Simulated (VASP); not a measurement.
Wanted: the native input for a VASP 6.6.1 run.

| Item | Value |
| --- | --- |
| Task | single point |
| Functional | PBEsol |
| Potentials or basis | VASP PAW PBE potentials, release 64 (Cl, K_sv) |
| Cutoff | 520 eV |
| k mesh | 1 × 1 × 1, shifted |
| Occupations | fermi-dirac, width 0.05 eV |
| Spin | no spin polarisation |
| Dipole correction | no |
| Further INCAR settings | LREAL = Auto; ALGO = Normal; EDIFF = 1e-06; NBANDS = 294; ISYM = 0 |

The structure of KCl lies in POSCAR:

```
KCl
1.0
   12.4872680000      0.0000000000      0.0000000000
    0.0000000000     12.4872680000      0.0000000000
    0.0000000000      0.0000000000     12.4872680000
Cl K
32 32
Direct
    0.2500000000      0.0000000000      0.0000000000
    0.2500000000      0.0000000000      0.5000000000
    0.2500000000      0.5000000000      0.0000000000
    0.2500000000      0.5000000000      0.5000000000
    0.7500000000      0.0000000000      0.0000000000
    0.7500000000      0.0000000000      0.5000000000
    0.7500000000      0.5000000000      0.0000000000
    0.7500000000      0.5000000000      0.5000000000
    0.0000000000      0.2500000000      0.0000000000
    0.0000000000      0.2500000000      0.5000000000
    0.0000000000      0.7500000000      0.0000000000
    0.0000000000      0.7500000000      0.5000000000
    0.5000000000      0.2500000000      0.0000000000
    0.5000000000      0.2500000000      0.5000000000
    0.5000000000      0.7500000000      0.0000000000
    0.5000000000      0.7500000000      0.5000000000
    0.0000000000      0.0000000000      0.2500000000
    0.0000000000      0.0000000000      0.7500000000
    0.0000000000      0.5000000000      0.2500000000
    0.0000000000      0.5000000000      0.7500000000
    0.5000000000      0.0000000000      0.2500000000
    0.5000000000      0.0000000000      0.7500000000
    0.5000000000      0.5000000000      0.2500000000
    0.5000000000      0.5000000000      0.7500000000
    0.2500000000      0.2500000000      0.2500000000
    0.2500000000      0.2500000000      0.7500000000
    0.2500000000      0.7500000000      0.2500000000
    0.2500000000      0.7500000000      0.7500000000
    0.7500000000      0.2500000000      0.2500000000
    0.7500000000      0.2500000000      0.7500000000
    0.7500000000      0.7500000000      0.2500000000
    0.7500000000      0.7500000000      0.7500000000
    0.0000000000      0.0000000000      0.0000000000
    0.0000000000      0.0000000000      0.5000000000
    0.0000000000      0.5000000000      0.0000000000
    0.0000000000      0.5000000000      0.5000000000
    0.5000000000      0.0000000000      0.0000000000
    0.5000000000      0.0000000000      0.5000000000
    0.5000000000      0.5000000000      0.0000000000
    0.5000000000      0.5000000000      0.5000000000
    0.2500000000      0.2500000000      0.0000000000
    0.2500000000      0.2500000000      0.5000000000
    0.2500000000      0.7500000000      0.0000000000
    0.2500000000      0.7500000000      0.5000000000
    0.7500000000      0.2500000000      0.0000000000
    0.7500000000      0.2500000000      0.5000000000
    0.7500000000      0.7500000000      0.0000000000
    0.7500000000      0.7500000000      0.5000000000
    0.2500000000      0.0000000000      0.2500000000
    0.2500000000      0.0000000000      0.7500000000
    0.2500000000      0.5000000000      0.2500000000
    0.2500000000      0.5000000000      0.7500000000
    0.7500000000      0.0000000000      0.2500000000
    0.7500000000      0.0000000000      0.7500000000
    0.7500000000      0.5000000000      0.2500000000
    0.7500000000      0.5000000000      0.7500000000
    0.0000000000      0.2500000000      0.2500000000
    0.0000000000      0.2500000000      0.7500000000
    0.0000000000      0.7500000000      0.2500000000
    0.0000000000      0.7500000000      0.7500000000
    0.5000000000      0.2500000000      0.2500000000
    0.5000000000      0.2500000000      0.7500000000
    0.5000000000      0.7500000000      0.2500000000
    0.5000000000      0.7500000000      0.7500000000
```

These files were run (other wordings do the same):

INCAR

```
SYSTEM = KCl
PREC     = Accurate       ! precision mode
ENCUT    = 520            ! plane-wave cutoff, eV
EDIFF    = 1E-6           ! SCF threshold, eV
ISMEAR   = -1             ! smearing method
SIGMA    = 0.05           ! smearing width, eV
LREAL    = Auto         
LASPH    = .True.         ! aspherical terms in the spheres
NELM     = 80             ! most SCF steps
ALGO     = Normal         ! electronic algorithm
ISIF     = 2              ! what is computed and relaxed
LWAVE    = .False.        ! write WAVECAR
LCHARG   = .False.        ! write CHGCAR
GGA      = PS             ! functional
ISYM     = 0            
NBANDS   = 294            ! bands
LUSENCCL = .False.
```

KPOINTS

```
Automatic mesh
0
Gamma
  1 1 1
  0.25 0.25 0.25
```

Potentials or basis: VASP PAW PBE potentials, release 64 (Cl, K_sv).

The run is started by

```bash
$ cat potpaw_PBE.64/Cl/POTCAR potpaw_PBE.64/K_sv/POTCAR > POTCAR
$ mpirun -np 1 vasp_std > vasp.out
```

It gave:

```json
{
 "Pressure": "0.1 GPa",
 "Band gap on the k mesh": "5.54 eV"
}
```

Caveat: the PAW data sets were made with another functional, which shifts forces and pressure a little; a shifted mesh leaves out Γ, where band edges can lie.

Wall time 5.1 min on 1 × NVIDIA H100 80GB with 1 thread of AMD EPYC 7R13 Processor (Zen 3), with other jobs on the host, peak memory 2.9 GiB.
